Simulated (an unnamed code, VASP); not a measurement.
## One calculation of ZnSnP2, two programs

```
CELL_PARAMETERS angstrom
0.00000 5.61876 0.00000
5.61876 0.00000 0.00000
2.80938 2.80938 -5.53644
ATOMIC_POSITIONS crystal
Sn 0.50000 0.50000 0.00000
Sn 0.25000 0.75000 0.50000
Zn 0.00000 0.00000 0.00000
Zn 0.75000 0.25000 0.50000
P 0.37500 0.35087 0.75000
P 0.64913 0.12500 0.25000
P 0.87500 0.89913 0.75000
P 0.10087 0.62500 0.25000
```

Alike in both runs: functional PBE; k mesh 6 × 6 × 6; no spin polarisation.

The unnamed code relaxed the structure, and its values are those at the end. VASP's run is a single point on that final structure, the one shown.

|  | VASP | unnamed code |
| --- | --- | --- |
| version | VASP 6.6.1 | unnamed code |
| potentials or method | VASP PAW PBE potentials, release 64 (Sn_d, Zn, P) | PAW plane waves |
| plane-wave cutoff (eV) | 500 | 420 |
| occupations | fermi-dirac, width 0.1 eV | fermi-dirac |
| valence electrons in the cell | 72 | 72 |

```csv
,VASP,unnamed code,unnamed code less VASP
pressure (GPa),4.6,4.6,+0.01
rms of the force components (eV/Å),0.012,0.000,-0.0117
```

The unnamed code's warnings: stress scf threshold loose.

How long it took:

|  | unnamed code | VASP |
| --- | --- | --- |
| wall time | 161 s | not given |
| run on | 2 threads | 1 core |
| processor | Arm Neoverse N1 | Intel Xeon 6975P-C (Granite Rapids) |
| launch command | `dft run input.yaml --threads 2 --pin off --max-ram 2560MiB --backend cpu --events-out ev --progress --plain --runs-dir out` | `mpirun -np 1 vasp_std > vasp.out` |

Each run was timed once on a shared host, so it is rough. The unnamed code's time covers its whole relaxation, of 4 steps. The unnamed code was a development build. These times show the scale of the cost.
